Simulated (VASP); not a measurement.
A run of VASP 6.6.1:

File INCAR:

```
PREC = Accurate ; ENCUT = 600
EDIFF = 1E-6 ; ISMEAR = 0
SIGMA = 0.05 ; LREAL = F
LASPH = T ; NELM = 120
ALGO = Normal ; ISIF = 2
LWAVE = F ; LCHARG = T
LELF = T ; LVHAR = T
NBANDS = 26 ; GGA_COMPAT = F
```

Contents of KPOINTS:

```
Automatic mesh
0
Gamma
  7 7 4
```

The input POSCAR:

```
ZnO
1.0
    3.1358663144      0.0000000000      0.0000000000
   -1.5679331572      2.7157398885      0.0000000000
    0.0000000000      0.0000000000      5.5891603193
Zn O
2 2
Direct
    0.3333333333      0.6666666667      0.5000000000
    0.6666666667      0.3333333333      0.0000000000
    0.6666666667      0.3333333333      0.3790100000
    0.3333333333      0.6666666667      0.8790100000
```

Potentials or basis: VASP PAW LDA potentials, release 64 (Zn, O).

Run with:

```sh
$ cat potpaw_LDA.64/Zn/POTCAR potpaw_LDA.64/O/POTCAR > POTCAR
$ mpirun -np 1 vasp_std > vasp.out
```

Hardware: 1 thread of Intel(R) Xeon(R) Processor (Emerald Rapids) (shared host).

Task: Estimate the wall time of this run.

Result: It took 59 s on 1 thread of Intel(R) Xeon(R) Processor (Emerald Rapids) (shared host), peak memory 0.17 GiB. Counts: scf iterations 15, k points 24.
